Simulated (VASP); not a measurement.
# GaN (P6_3mc) in VASP: single point with r2SCAN

Aim: the single point of GaN with r2SCAN.

Everything below comes from runs of VASP 6.6.1. Logs are shortened: lines on timing, memory, paths and dates and some standing lists are left out, and cuts for length are marked.

### Step 1. The cell of the first run

Symmetry: P6_3mc, No. 186, hexagonal system. The conventional cell has a = 3.183 Å, b = 3.183 Å, c = 5.184 Å, α = 90.00°, β = 90.00°, γ = 120.00°. Ga (site symmetry 3m) has 4 N at 1.95 Å within 2.6 Å. N (site symmetry 3m) has 4 Ga at 1.95 Å within 2.6 Å.

### Step 2. Single point, r2SCAN

POSCAR

```
GaN
1.0
    3.1832819022      0.0000000000      0.0000000000
   -1.5916409511      2.7568029947      0.0000000000
    0.0000000000      0.0000000000      5.1838121585
Ga N
2 2
Direct
    0.6666666667      0.3333333333      0.4991055083
    0.3333333333      0.6666666667      0.9991055083
    0.6666666667      0.3333333333      0.8758944917
    0.3333333333      0.6666666667      0.3758944917
```

INCAR.step1

```
ALGO = Normal
EDIFF = 1E-5
ENCUT = 660
GGA = PE
GGA_COMPAT = F
ISMEAR = 0
LASPH = T
LCHARG = F
LREAL = F
LWAVE = T
NBANDS = 26
NELM = 120
PREC = Accurate
SIGMA = 0.02
```

INCAR.step2

```
ALGO = Normal
EDIFF = 1E-6
ENCUT = 660
GGA_COMPAT = F
ISIF = 2
ISMEAR = 0
ISTART = 1
LASPH = T
LCHARG = F
LMIXTAU = T
LREAL = F
LWAVE = F
METAGGA = R2SCAN
NBANDS = 26
NELM = 120
PREC = Accurate
SIGMA = 0.02
```

KPOINTS

```
k-points
0
Gamma
  9 9 6
```

Potentials or basis: VASP PAW PBE potentials, release 64 (Ga_d, N).

Command:

```console
$ cat potpaw_PBE.64/Ga_d/POTCAR potpaw_PBE.64/N/POTCAR > POTCAR
$ cp INCAR.step1 INCAR
$ mpirun -np 1 vasp_std > vasp.out
$ cp INCAR.step2 INCAR
$ mpirun -np 1 vasp_std > vasp.out
```

OUTCAR:

```text
EDIFF = 1E-6
   ENCUT = 660
   ISIF = 2
   ISMEAR = 0
   ISTART = 1
   LASPH = T
   LREAL = F
   METAGGA = R2SCAN
   NELM = 120
   PREC = Accurate

 ion  position               nearest neighbor table
   1  0.667  0.333  0.499-   4 1.95   4 1.95   4 1.95   3 1.95
   2  0.333  0.667  0.999-   3 1.95   3 1.95   3 1.95   4 1.95
   3  0.667  0.333  0.876-   2 1.95   2 1.95   2 1.95   1 1.95
   4  0.333  0.667  0.376-   1 1.95   1 1.95   1 1.95   2 1.95

  LATTYP: Found a hexagonal cell.
 ALAT       =     3.1832819022
 C/A-ratio  =     1.6284489774

  Lattice vectors:

 A1 = (   3.1832819022,   0.0000000000,   0.0000000000)
 A2 = (  -1.5916409511,   2.7568029947,   0.0000000000)
 A3 = (   0.0000000000,   0.0000000000,   5.1838121585)

Analysis of symmetry for initial positions (statically):
=====================================================================
 Subroutine PRICEL returns:
 Original cell was already a primitive cell.

 Routine SETGRP: Setting up the symmetry group for a
 hexagonal supercell.

 Subroutine GETGRP returns: Found 12 space group operations
 (whereof  6 operations were pure point group operations)
 out of a pool of 24 trial point group operations.

The static configuration has the point symmetry C_3v.
 The point group associated with its full space group is C_6v.

Analysis of symmetry for dynamics (positions and initial velocities):
=====================================================================
 Subroutine PRICEL returns:
 Original cell was already a primitive cell.

 Routine SETGRP: Setting up the symmetry group for a
 hexagonal supercell.

 Subroutine GETGRP returns: Found 12 space group operations
 (whereof  6 operations were pure point group operations)
 out of a pool of 24 trial point group operations.

The dynamic configuration has the point symmetry C_3v.
 The point group associated with its full space group is C_6v.

 Subroutine INISYM returns: Found 12 space group operations
 (whereof  6 operations are pure point group operations),
 and found     1 'primitive' translations

----------------------------------------------------------------------------------------

                                     Primitive cell

  volume of cell :      45.4915

  direct lattice vectors                    reciprocal lattice vectors
     3.183281902  0.000000000  0.000000000     0.314141201  0.181369507  0.000000000
    -1.591640951  2.756802995  0.000000000     0.000000000  0.362739014  0.000000000
     0.000000000  0.000000000  5.183812159     0.000000000  0.000000000  0.192908225

  length of vectors
     3.183281902  3.183281902  5.183812159     0.362739014  0.362739014  0.192908225

  position of ions in fractional coordinates (direct lattice)
     0.666666667  0.333333333  0.499105508
     0.333333333  0.666666667  0.999105508
     0.666666667  0.333333333  0.875894492
     0.333333333  0.666666667  0.375894492

  ion indices of the primitive-cell ions
   primitive index   ion index
                 1           1
                 2           2
                 3           3
                 4           4

----------------------------------------------------------------------------------------

 KPOINTS: k-points

Automatic generation of k-mesh.
 Grid dimensions read from file:
 generate k-points for:    9    9    6

 Generating k-lattice:

  Cartesian coordinates                     Fractional coordinates (reciprocal lattice)
     0.034904578  0.020152167  0.000000000     0.111111111 -0.000000000  0.000000000
     0.000000000  0.040304335  0.000000000     0.000000000  0.111111111  0.000000000
     0.000000000  0.000000000  0.032151371     0.000000000  0.000000000  0.166666667

  Length of vectors
     0.040304335  0.040304335  0.032151371

  Shift w.r.t. Gamma in fractional coordinates (k-lattice)
     0.000000000  0.000000000  0.000000000

 Subroutine IBZKPT returns following result:
 ===========================================

 Found     48 irreducible k-points:

 Following reciprocal coordinates:
            Coordinates               Weight
  0.000000  0.000000  0.000000      1.000000
  0.111111 -0.000000  0.000000      6.000000
  0.222222 -0.000000  0.000000      6.000000
  0.333333  0.000000  0.000000      6.000000
  0.444444 -0.000000  0.000000      6.000000
  0.111111  0.111111  0.000000      6.000000
[... 16 lines left out ...]
  0.333333  0.222222  0.166667     24.000000
  0.333333  0.333333  0.166667      4.000000
 [... further k-points ...]
   k-points           NKPTS =     48   k-points in BZ     NKDIM =     48   number of bands    NBANDS=     26
   number of dos      NEDOS =    301   number of ions     NIONS =      4
   total plane-waves  NPLWV =  37632
   dimension x,y,z NGX =    28 NGY =   28 NGZ =   48
   dimension x,y,z NGXF=    56 NGYF=   56 NGZF=   96
   ions per type =               2   2
   NGX,Y,Z   is equivalent  to a cutoff of  14.62, 14.62, 15.39 a.u.
   NGXF,Y,Z  is equivalent  to a cutoff of  29.25, 29.25, 30.79 a.u.
 SYSTEM =  unknown system
   PREC   = accura    normal or accurate (medium, high low for compatibility)
   ISTART =      1    job   : 0-new  1-cont  2-samecut
   ICHARG =      0    charge: 1-file 2-atom 10-const
   ISPIN  =      1    spin polarized calculation?
   LNONCOLLINEAR =      F non collinear calculations
   LSORBIT =      F    spin-orbit coupling
   LASPH  =      T    aspherical Exc in radial PAW
   ENCUT  =  660.0 eV  48.51 Ry    6.96 a.u.   6.67  6.67 10.86*2*pi/ulx,y,z
   NELM   =    120;   NELMIN=  2; NELMDL=  0     # of ELM steps
   EDIFF  = 0.1E-05   stopping-criterion for ELM
   LREAL  =      F    real-space projection
   EDIFFG = 0.1E-04   stopping-criterion for IOM
   NSW    =      0    number of steps for IOM
   IBRION =     -1    ionic relax: 0-MD 1-quasi-New 2-CG
   NFREE  =      0    steps in history (QN), initial steepest desc. (CG)
   ISIF   =      2    stress and relaxation
   ISYM   =      2    0-nonsym 1-usesym 2-fastsym
   POTIM  = 0.5000    time-step for ionic-motion
   TEBEG  =    0.0;   TEEND  =   0.0 temperature during run
   PSTRESS=    0.0 pullay stress
   NELECT =      36.0000    total number of electrons
   NUPDOWN=      -1.0000    fix difference up-down
   EMIN   =  10.00;   EMAX   =-10.00  energy-range for DOS
   EFERMI =   0.00;   METHOD = LEGACY
   ISMEAR =     0;   SIGMA  =   0.02  broadening in eV -4-tet -1-fermi 0-gaus
   EFERMI_NEDOS =   21; number of points for ismear=-14 and -15
   IALGO  =     38    algorithm
   IMIX   =      4    mixing-type and parameters
     AMIX     =   0.40;   BMIX     =  1.00
     AMIX_MAG =   1.60;   BMIX_MAG =  1.00
  volume/ion in A,a.u.               =      11.37        76.75
  Fermi-wavevector in a.u.,A,eV,Ry     =   1.514255  2.861527 31.197720  2.292968
  Thomas-Fermi vector in A             =   2.623937
   LORBIT       =      0    0 simple, 1 ext, 2 COOP (PROOUT), +10 PAW based schemes
   METAGGA = R2SCAN    functional components
   LHFCALC =     F    Hartree Fock is set to
   AEXX    =    0.0000 exact exchange contribution
   IVDW    =     0    specifies the selected vdW correction
   LEPSILON=     F    determine dielectric tensor
   LRPA    =     F    only Hartree local field effects (RPA)
 non-spin polarized calculation
 Gauss-broadening in eV      SIGMA  =   0.02
  energy-cutoff  :      660.00
  volume of cell :       45.49
 maximum number of plane-waves:      1774
 NGX is ok and might be reduce to    28

 number of electron      36.0000004 magnetization

 Free energy of the ion-electron system (eV)
  ---------------------------------------------------
  ext. energy  EPLUGINS =         0.00000000
  ---------------------------------------------------
  free energy    TOTEN  =       -43.82201373 eV

  energy without entropy =      -43.82201373  energy(sigma->0) =      -43.82201373

 E-fermi :   5.2693     XC(G=0): -12.6627

 val. band max:        5.0998645559   @ k =   0.0000   0.0000   0.0000
 cond. band min:       7.4425194677   @ k =   0.0000   0.0000   0.0000
 fundamental gap:      2.3426549118
 Fermi energy:         5.2692705189

 k-point     1 :       0.0000    0.0000    0.0000
  band No.  band energies     occupation
      1     -11.7119      2.00000
      2     -10.7061      2.00000
      3      -8.7301      2.00000
      4      -8.7146      2.00000
      5      -8.7146      2.00000
      6      -8.6462      2.00000
[... 18 lines left out ...]
     25      17.5860      0.00000
     26      17.5860      0.00000

 k-point     2 :       0.1111   -0.0000    0.0000
  band No.  band energies     occupation
      1     -11.5906      2.00000
      2     -10.6711      2.00000
      3      -8.7169      2.00000
      4      -8.6965      2.00000
      5      -8.6741      2.00000
      6      -8.6302      2.00000
[... 18 lines left out ...]
     25      17.1272      0.00000
     26      17.8661      0.00000

 k-point     3 :       0.2222   -0.0000    0.0000
  band No.  band energies     occupation
      1     -11.2824      2.00000
      2     -10.5948      2.00000
      3      -8.6792      2.00000
      4      -8.6588      2.00000
      5      -8.5934      2.00000
      6      -8.5580      2.00000
[... 18 lines left out ...]
     25      17.3179      0.00000
     26      18.4631      0.00000

 k-point     4 :       0.3333    0.0000    0.0000
  band No.  band energies     occupation
      1     -10.9461      2.00000
      2     -10.5312      2.00000
      3      -8.6547      2.00000
      4      -8.6347      2.00000
      5      -8.5407      2.00000
      6      -8.4882      2.00000
[... 18 lines left out ...]
     25      17.4752      0.00000
     26      19.1117      0.00000
[... 496 lines left out ...]
      1     -10.7726      2.00000
      2     -10.5208      2.00000
      3      -8.6588      2.00000
      4      -8.6001      2.00000
      5      -8.5305      2.00000
      6      -8.5119      2.00000
[... 18 lines left out ...]
     25      17.0699      0.00000
     26      19.6837      0.00000

 k-point    23 :       0.3333    0.2222    0.1667
  band No.  band energies     occupation
      1     -10.6285      2.00000
      2     -10.5121      2.00000
      3      -8.6717      2.00000
      4      -8.5747      2.00000
      5      -8.5120      2.00000
      6      -8.4776      2.00000
[... 18 lines left out ...]
     25      18.0362      0.00000
     26      19.3652      0.00000

 k-point    24 :       0.3333    0.3333    0.1667
  band No.  band energies     occupation
      1     -10.5460      2.00000
      2     -10.5460      2.00000
      3      -8.6836      2.00000
      4      -8.5237      2.00000
      5      -8.5237      2.00000
      6      -8.4750      2.00000
[... 18 lines left out ...]
     25      18.9670      0.00000
     26      19.1019      0.00000

 [... further k-points ...]

------------------------ aborting loop because EDIFF is reached ----------------------------------------

  FORCE on cell =-STRESS in cart. coord.  units (eV):
  Direction    XX          YY          ZZ          XY          YZ          ZX
  --------------------------------------------------------------------------------------
  -------------------------------------------------------------------------------------
  Total        0.2901723      0.2901723      0.2989399      0.0000000      0.0000000      0.0000000
  in kB       10.2196596     10.2196596     10.5284484      0.0000000      0.0000000      0.0000000
  external PRESSURE =      10.3225892 kB  Pullay stress =       0.0000000 kB

 VOLUME and BASIS-vectors are now :
 -----------------------------------------------------------------------------
  energy-cutoff  :      660.00
  volume of cell :       45.49
      direct lattice vectors                 reciprocal lattice vectors
     3.183281902  0.000000000  0.000000000     0.314141201  0.181369507  0.000000000
    -1.591640951  2.756802995  0.000000000     0.000000000  0.362739014  0.000000000
     0.000000000  0.000000000  5.183812159     0.000000000  0.000000000  0.192908225

 POSITION                                       TOTAL-FORCE (eV/Angst)
 -----------------------------------------------------------------------------------
      1.59164      0.91893      2.58727        -0.000000     -0.000000      0.002861
     -0.00000      1.83787      5.17918         0.000000     -0.000000      0.002861
      1.59164      0.91893      4.54047        -0.000000      0.000000     -0.002861
     -0.00000      1.83787      1.94857        -0.000000     -0.000000     -0.002861
 -----------------------------------------------------------------------------------
    total drift:                                0.000001      0.000001     -0.002662

  FREE ENERGIE OF THE ION-ELECTRON SYSTEM (eV)
  ---------------------------------------------------
  free  energy   TOTEN  =       -43.8220137339 eV

  energy  without entropy=      -43.8220137339  energy(sigma->0) =      -43.82201373
```

Wall time 5.9 min (1 thread of Intel Xeon (Emerald Rapids), shared host); peak memory 0.24 GiB.

Results:

```
Free energy            : -43.8220 eV
Pressure               : 1.0 GPa
Band gap on the k mesh : 2.34 eV
```

Forces on the atoms (eV/Å):
```
Ga   0.000  0.000  0.003
Ga   0.000  0.000  0.003
N    0.000  0.000 -0.003
N    0.000  0.000 -0.003
```

Caveat: the PAW data sets were made with another functional, which shifts forces and pressure a little.
